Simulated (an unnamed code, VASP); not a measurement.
# Bi2Se3: VASP beside the unnamed code

The input INCAR:

```
SYSTEM = Bi2Se3
PREC     = Accurate       ! precision mode
ENCUT    = 520            ! plane-wave cutoff, eV
EDIFF    = 1E-6           ! SCF threshold, eV
ISMEAR   = -1             ! smearing method
SIGMA    = 0.02           ! smearing width, eV
LREAL    = .FALSE.        ! projectors in reciprocal space
LASPH    = .TRUE.         ! aspherical terms in the spheres
NELM     = 100            ! most SCF steps
ALGO     = Normal         ! electronic algorithm
ISIF     = 2              ! what is computed and relaxed
LWAVE    = .FALSE.        ! write WAVECAR
LCHARG   = .FALSE.        ! write CHGCAR
GGA      = CA             ! functional
NBANDS   = 32             ! bands
```

KPOINTS

```
regular mesh
0
G
  8 8 8
  0 0 0
```

The input POSCAR:

```
Bi2Se3
1.0
    2.0715000000      1.1959810826      9.5453333333
   -2.0715000000      1.1959810826      9.5453333333
    0.0000000000     -2.3919621653      9.5453333333
Bi Se
2 3
Direct
    0.5992000000      0.5992000000      0.5992000000
    0.4008000000      0.4008000000      0.4008000000
    0.7883000000      0.7883000000      0.7883000000
    0.2117000000      0.2117000000      0.2117000000
    0.0000000000      0.0000000000      0.0000000000
```

Contents of input.yaml:

```yaml
crystal:
  lattice:
    - [2.0715, 1.1959810826, 9.5453333333]
    - [-2.0715, 1.1959810826, 9.5453333333]
    - [0.0, -2.3919621653, 9.5453333333]
  atoms:
    - { symbol: Bi, position: [0.5992, 0.5992, 0.5992] }
    - { symbol: Bi, position: [0.4008, 0.4008, 0.4008] }
    - { symbol: Se, position: [0.7883, 0.7883, 0.7883] }
    - { symbol: Se, position: [0.2117, 0.2117, 0.2117] }
    - { symbol: Se, position: [0.0, 0.0, 0.0] }
hamiltonian:
  xc: lda
  pseudopotentials: { kind: paw }
kpoints:
  mp_grid: { grid: [8, 8, 8] }
scf:
  occupations: { method: fermi_dirac, width: 0.02 }
output:
  forces: true
  stress: true
  eigenvalues: true
  bader: true
  populations: true
```

Alike in both runs: functional LDA; k mesh 8 × 8 × 8; occupations fermi-dirac, width 0.02 eV; no spin polarisation.

```csv
,VASP,unnamed code
version,VASP 6.6.1,unnamed code
potentials or method,"VASP PAW LDA potentials, release 64 (Bi_d, Se)",unnamed-code PAW
plane-wave cutoff (eV),520,420
valence electrons in the cell,48,78
task,single point,atomic charges
```

|  | VASP | unnamed code | unnamed code less VASP |
| --- | --- | --- | --- |
| gap on the k mesh at the Fermi level (eV) | 0.09 | 0.09 | +0.005 |
| least direct gap on the mesh (eV) | 0.09 | 0.09 | +0.005 |
| pressure (GPa) | -1.7 | -1.8 | -0.16 |
| traceless stress, the component that is largest in VASP (GPa) | -0.08 | -0.08 | +0.005 |
| rms of the force components (eV/Å) | 0.050 | 0.043 | -0.0069 |

LDA's correlation is that of Perdew and Zunger in VASP and of Perdew and Wang (1992) in the unnamed code. Atom by atom the forces differ by 0.013 eV/Å (rms over components). VASP's potentials hold 48 valence electrons a cell and the unnamed code's 78, so a difference there can come from the potentials and not from the codes.

Spin-orbit coupling is off throughout.

Time and hardware:

|  | VASP | unnamed code |
| --- | --- | --- |
| wall time | not given | 47 s |
| run on | 1 core | 2 threads |
| processor | Intel Xeon 8259CL | Intel Xeon at 2.5 GHz (Skylake/Cascade Lake) |
| launch command | `mpirun -np 1 vasp_std > vasp.out` | `dft run input.yaml --threads 2 --pin off --max-ram 5632MiB --backend cpu --events-out ev --progress --plain --runs-dir out` |

Each run was timed once on a host shared with other jobs, which can slow it. A run may also have computed things that aren't shown. The unnamed code was a development build.
